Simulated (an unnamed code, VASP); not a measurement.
**Two plane-wave programs on BaHfO3**

```
Ba Hf O
1.0
     4.09178    0.00000    0.00000
     0.00000    4.09178    0.00000
     0.00000    0.00000    4.09178
Ba Hf O
1 1 3
Direct
  0.50000 0.50000 0.99800
  0.00000 0.00000 0.49799
  0.00000 0.50000 0.49801
  0.50000 0.00000 0.49801
  0.00000 0.00000 0.99800
```

Alike in both runs: task single point; functional r2SCAN; k mesh 6 × 6 × 6; no spin polarisation.

```csv
,VASP,unnamed code
version,VASP 6.6.1,unnamed code
potentials or method,"VASP PAW PBE potentials, release 64 (Ba_sv, Hf_pv, O)","plane waves, PAW"
plane-wave cutoff (eV),520,500
occupations,"gaussian, width 0.01 eV",fixed
valence electrons in the cell,38,54
```

```tsv
	VASP	unnamed code	unnamed code less VASP
gap on the k mesh at the Fermi level (eV)	4.24	4.33	+0.092
pressure (GPa)	11.5	12.1	+0.61
```

VASP's potentials were made for PBE, not for r2SCAN. VASP's potentials hold 38 valence electrons a cell and the unnamed code's 54, so a difference there can come from the potentials and not from the codes. The unnamed code's warnings: structure snapped to symmetry.

Neither program's run includes spin-orbit coupling.

Cost of the runs:

- unnamed code: 4.8 s of wall time on 2 threads of an Arm Neoverse V1, started by `dft run input.yaml --threads 2 --pin off --max-ram 3686MiB --backend cpu --events-out ev --progress --plain --runs-dir out`.

Each run was timed once on a shared host, so it is rough. A time includes anything else that the run computed. The unnamed code was a development build.
